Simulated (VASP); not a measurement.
# Co (Fm-3m) in VASP: single point with PBEsol

Aim: the single point of Co with PBEsol.

All numbers are computed with VASP 6.6.1; they aren't measurements. Logs are shortened: lines on timing, memory, paths and dates and some standing lists are left out, and cuts for length are marked.

**1. The cell of the first run**

The structure is cubic, space group Fm-3m (No. 225). The conventional cell has a = 3.413 Å, b = 3.413 Å, c = 3.413 Å, α = 90.00°, β = 90.00°, γ = 90.00°. Within 3.2 Å of Co (site symmetry m-3m) lie 12 Co at 2.41 Å.

**2. Single point, PBEsol**

Contents of INCAR:

```
ALGO = Normal
EDIFF = 1E-6
ENCUT = 520
GGA = PS
ISIF = 2
ISMEAR = -1
LASPH = True
LCHARG = False
LREAL = False
LWAVE = False
NBANDS = 10
NELM = 60
PREC = Accurate
SIGMA = 0.13605693000000002
```

Contents of KPOINTS:

```
k-points
0
Gamma
  16 16 16
```

Contents of POSCAR:

```
Co
1.0
    0.0000000000      1.7066635810      1.7066635810
    1.7066635810      0.0000000000      1.7066635810
    1.7066635810      1.7066635810      0.0000000000
Co
1
Direct
    0.0000000000      0.0000000000      0.0000000000
```

Potentials or basis: VASP PAW PBE potentials, release 64 (Co).

Command:

```
$ cat potpaw_PBE.64/Co/POTCAR > POTCAR
$ mpirun -np 1 vasp_std > vasp.out
```

OUTCAR:

```text
EDIFF = 1E-6
   ENCUT = 520
   GGA = PS
   ISIF = 2
   ISMEAR = -1
   LASPH = True
   LREAL = False
   NELM = 60
   PREC = Accurate

 ion  position               nearest neighbor table
   1  0.000  0.000  0.000-

  LATTYP: Found a face centered cubic cell.
 ALAT       =     3.4133271620

  Lattice vectors:

 A1 = (   0.0000000000,   1.7066635810,   1.7066635810)
 A2 = (   1.7066635810,   0.0000000000,   1.7066635810)
 A3 = (   1.7066635810,   1.7066635810,   0.0000000000)

Analysis of symmetry for initial positions (statically):
=====================================================================
 Subroutine PRICEL returns:
 Original cell was already a primitive cell.

 Routine SETGRP: Setting up the symmetry group for a
 face centered cubic supercell.

 Subroutine GETGRP returns: Found 48 space group operations
 (whereof 48 operations were pure point group operations)
 out of a pool of 48 trial point group operations.

The static configuration has the point symmetry O_h .

Analysis of symmetry for dynamics (positions and initial velocities):
=====================================================================
 Subroutine PRICEL returns:
 Original cell was already a primitive cell.

 Routine SETGRP: Setting up the symmetry group for a
 face centered cubic supercell.

 Subroutine GETGRP returns: Found 48 space group operations
 (whereof 48 operations were pure point group operations)
 out of a pool of 48 trial point group operations.

The dynamic configuration has the point symmetry O_h .

 Subroutine INISYM returns: Found 48 space group operations
 (whereof 48 operations are pure point group operations),
 and found     1 'primitive' translations

----------------------------------------------------------------------------------------

                                     Primitive cell

  volume of cell :       9.9420

  direct lattice vectors                    reciprocal lattice vectors
     0.000000000  1.706663581  1.706663581    -0.292969280  0.292969280  0.292969280
     1.706663581  0.000000000  1.706663581     0.292969280 -0.292969280  0.292969280
     1.706663581  1.706663581  0.000000000     0.292969280  0.292969280 -0.292969280

  length of vectors
     2.413586783  2.413586783  2.413586783     0.507437677  0.507437677  0.507437677

  position of ions in fractional coordinates (direct lattice)
     0.000000000  0.000000000  0.000000000

  ion indices of the primitive-cell ions
[... 78 lines left out ...]
   IBRION =     -1    ionic relax: 0-MD 1-quasi-New 2-CG
   NFREE  =      0    steps in history (QN), initial steepest desc. (CG)
   ISIF   =      2    stress and relaxation
   ISYM   =      2    0-nonsym 1-usesym 2-fastsym
   POTIM  = 0.5000    time-step for ionic-motion
   TEBEG  =    0.0;   TEEND  =   0.0 temperature during run
   PSTRESS=    0.0 pullay stress
   NELECT =       9.0000    total number of electrons
   NUPDOWN=      -1.0000    fix difference up-down
   EMIN   =  10.00;   EMAX   =-10.00  energy-range for DOS
   EFERMI =   0.00;   METHOD = LEGACY
   ISMEAR =    -1;   SIGMA  =   0.14  broadening in eV -4-tet -1-fermi 0-gaus
   EFERMI_NEDOS =   21; number of points for ismear=-14 and -15
   IALGO  =     38    algorithm
   IMIX   =      4    mixing-type and parameters
     AMIX     =   0.40;   BMIX     =  1.00
     AMIX_MAG =   1.60;   BMIX_MAG =  1.00
  volume/ion in A,a.u.               =       9.94        67.09
  Fermi-wavevector in a.u.,A,eV,Ry     =   1.583669  2.992700 34.123513  2.508007
  Thomas-Fermi vector in A             =   2.683404
   LORBIT       =      0    0 simple, 1 ext, 2 COOP (PROOUT), +10 PAW based schemes
   GGA     = PS    functional components
   LHFCALC =     F    Hartree Fock is set to
   AEXX    =    0.0000 exact exchange contribution
   IVDW    =     0    specifies the selected vdW correction
   LEPSILON=     F    determine dielectric tensor
   LRPA    =     F    only Hartree local field effects (RPA)
 non-spin polarized calculation
  energy-cutoff  :      520.00
  volume of cell :        9.94
 maximum number of plane-waves:       290
 NGX is ok and might be reduce to    18
   NGX =  9   NGY =  9   NGZ =  9

 number of electron       9.0000005 magnetization

 Free energy of the ion-electron system (eV)
  ---------------------------------------------------
  ext. energy  EPLUGINS =         0.00000000
  ---------------------------------------------------
  free energy    TOTEN  =        -7.65206258 eV

  energy without entropy =       -7.52066790  energy(sigma->0) =       -7.58636524

 E-fermi :  11.2823     XC(G=0): -14.1236

 val. band max:       11.2741394862   @ k =   0.5000   0.3750   0.0000
 cond. band min:      11.2857580009   @ k =  -0.3750   0.1875   0.0000
 fundamental gap:      0.0116185147
 Fermi energy:        11.2822862734

 k-point     1 :       0.0000    0.0000    0.0000
  band No.  band energies     occupation
      1       1.8889      2.00000
      2       9.2538      2.00000
      3       9.2538      2.00000
      4       9.2538      2.00000
      5      10.7033      1.97202
      6      10.7033      1.97202
      7      35.0569      0.00000
      8      40.2840      0.00000
      9      40.2840      0.00000
     10      40.2840      0.00000
[... 287 lines left out ...]
 k-point    24 :      -0.0625    0.0625    0.0000
  band No.  band energies     occupation
      1       2.3295      2.00000
      2       9.0960      2.00000
      3       9.3630      2.00000
      4       9.3850      2.00000
      5      10.5857      1.98812
      6      10.7218      1.96801
      7      34.3377      0.00000
      8      36.7861      0.00000
      9      38.9592      0.00000
     10      40.8779      0.00000

 [... further k-points ...]

------------------------ aborting loop because EDIFF is reached ----------------------------------------

  FORCE on cell =-STRESS in cart. coord.  units (eV):
  Direction    XX          YY          ZZ          XY          YZ          ZX
  --------------------------------------------------------------------------------------
  -------------------------------------------------------------------------------------
  Total       -0.0772583     -0.0772583     -0.0772583      0.0000000      0.0000000     -0.0000000
  in kB      -12.4503611    -12.4503611    -12.4503611      0.0000000      0.0000000     -0.0000000
  external PRESSURE =     -12.4503611 kB  Pullay stress =       0.0000000 kB

 VOLUME and BASIS-vectors are now :
 -----------------------------------------------------------------------------
  energy-cutoff  :      520.00
  volume of cell :        9.94
      direct lattice vectors                 reciprocal lattice vectors
     0.000000000  1.706663581  1.706663581    -0.292969280  0.292969280  0.292969280
     1.706663581  0.000000000  1.706663581     0.292969280 -0.292969280  0.292969280
     1.706663581  1.706663581  0.000000000     0.292969280  0.292969280 -0.292969280

 POSITION                                       TOTAL-FORCE (eV/Angst)
 -----------------------------------------------------------------------------------
      0.00000      0.00000      0.00000         0.000000      0.000000      0.000000
 -----------------------------------------------------------------------------------
    total drift:                                0.000000      0.000000      0.000000

  FREE ENERGIE OF THE ION-ELECTRON SYSTEM (eV)
  ---------------------------------------------------
  free  energy   TOTEN  =        -7.6520625804 eV

  energy  without entropy=       -7.5206679014  energy(sigma->0) =       -7.58636524
```

OSZICAR:

```text
N       E                     dE             d eps       ncg     rms          rms(c)
DAV:   1     0.209196320460E+02    0.20920E+02   -0.41296E+03  2972   0.106E+03
DAV:   2    -0.846357893518E+01   -0.29383E+02   -0.27943E+02  2972   0.154E+02
DAV:   3    -0.912516736933E+01   -0.66159E+00   -0.65924E+00  3230   0.290E+01
DAV:   4    -0.913270482688E+01   -0.75375E-02   -0.75357E-02  3308   0.275E+00
DAV:   5    -0.913292977776E+01   -0.22495E-03   -0.22495E-03  3420   0.422E-01    0.118E+01
DAV:   6    -0.788649874427E+01    0.12464E+01   -0.15997E+01  3182   0.604E+01    0.338E+00
DAV:   7    -0.767594530016E+01    0.21055E+00   -0.16737E+00  3226   0.188E+01    0.137E+00
DAV:   8    -0.765586977265E+01    0.20076E-01   -0.23104E-02  4288   0.157E+00    0.468E-01
DAV:   9    -0.765205187058E+01    0.38179E-02   -0.26830E-03  4194   0.363E-01    0.563E-02
DAV:  10    -0.765206060911E+01   -0.87385E-05   -0.15026E-05  3252   0.411E-02    0.349E-02
DAV:  11    -0.765206248272E+01   -0.18736E-05   -0.11494E-06  2042   0.995E-03    0.270E-03
DAV:  12    -0.765206258035E+01   -0.97633E-07   -0.54476E-08  1540   0.246E-03
   1 F= -.76520626E+01 E0= -.75863652E+01  d E =-.131395E+00
```

Run time: 9.4 s. Hardware: 1 thread of Intel Xeon 6975P-C, shared host; peak memory 0.13 GiB.

What came out:

```yaml
Free_energy: -7.6521 eV
Pressure: -1.2 GPa
```

Caveat: the PAW data sets were made with another functional, which shifts forces and pressure a little; the run has no spin polarisation. Spin polarisation is off, so any magnetic state and its effect on volume and gap are missing.
